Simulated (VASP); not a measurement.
A run of VASP 6.6.1 is set up as follows.

POSCAR

```
AlGaN2
1.0
    2.9816000990      0.0000000000      0.0000000000
    0.0000000000      2.9816000990      0.0000000000
    0.0000000000      0.0000000000      4.2012388912
Al Ga N
1 1 2
Direct
    0.5000000000      0.5000000000      0.5000000000
    0.0000000000      0.0000000000      0.0000000000
    0.5000000000      0.0000000000      0.7390831705
    0.0000000000      0.5000000000      0.2609168295
```

Contents of INCAR.step1:

```
SYSTEM = AlGaN2
  PREC = Accurate
  ENCUT = 520
  ISMEAR = 0
  SIGMA = 0.05
  LREAL = .False.
  LASPH = .True.
  NELM = 80
  NBANDS = 21
  GGA = PE
  ALGO = Normal
  EDIFF = 1E-4
  LWAVE = .True.
  LCHARG = .False.
```

The input INCAR.step2:

```
SYSTEM = AlGaN2
  PREC = Accurate
  ENCUT = 520
  EDIFF = 1E-6
  ISMEAR = 0
  SIGMA = 0.05
  LREAL = .False.
  LASPH = .True.
  NELM = 80
  ALGO = Normal
  ISIF = 2
  LWAVE = .False.
  LCHARG = .False.
  METAGGA = R2SCAN
  LMIXTAU = .True.
  NBANDS = 21
  ISTART = 1
```

File KPOINTS:

```
Automatic mesh
0
Gamma
  8 8 6
  0 0 0
```

Potentials or basis: VASP PAW PBE potentials, release 64 (Al, Ga_d, N).

Run with:

```bash
$ cat potpaw_PBE.64/Al/POTCAR potpaw_PBE.64/Ga_d/POTCAR potpaw_PBE.64/N/POTCAR > POTCAR
$ cp INCAR.step1 INCAR
$ mpirun -np 1 vasp_std > vasp.out
$ cp INCAR.step2 INCAR
$ mpirun -np 1 vasp_std > vasp.out
```

(1) What does it give for the largest force?

(2) Predict the band gap on the k mesh.

(3) What does it give for the pressure?

## Answers

(1) 0.187 eV/Å.

(2) 3.91 eV (least direct gap 4.26 eV).

(3) 43.6 GPa.

Caveat: the cell differs from its parent crystal (strain -0.050 along x and y, -0.050 along z); the cell stands under pressure; the PAW data sets were made with another functional, which shifts forces and pressure a little.

Timing: the r2SCAN single point behind this (4 atoms in its input) needed 50 s of wall time on one MPI rank of Intel Xeon 8481C. The host was shared with other jobs, which can slow a run.
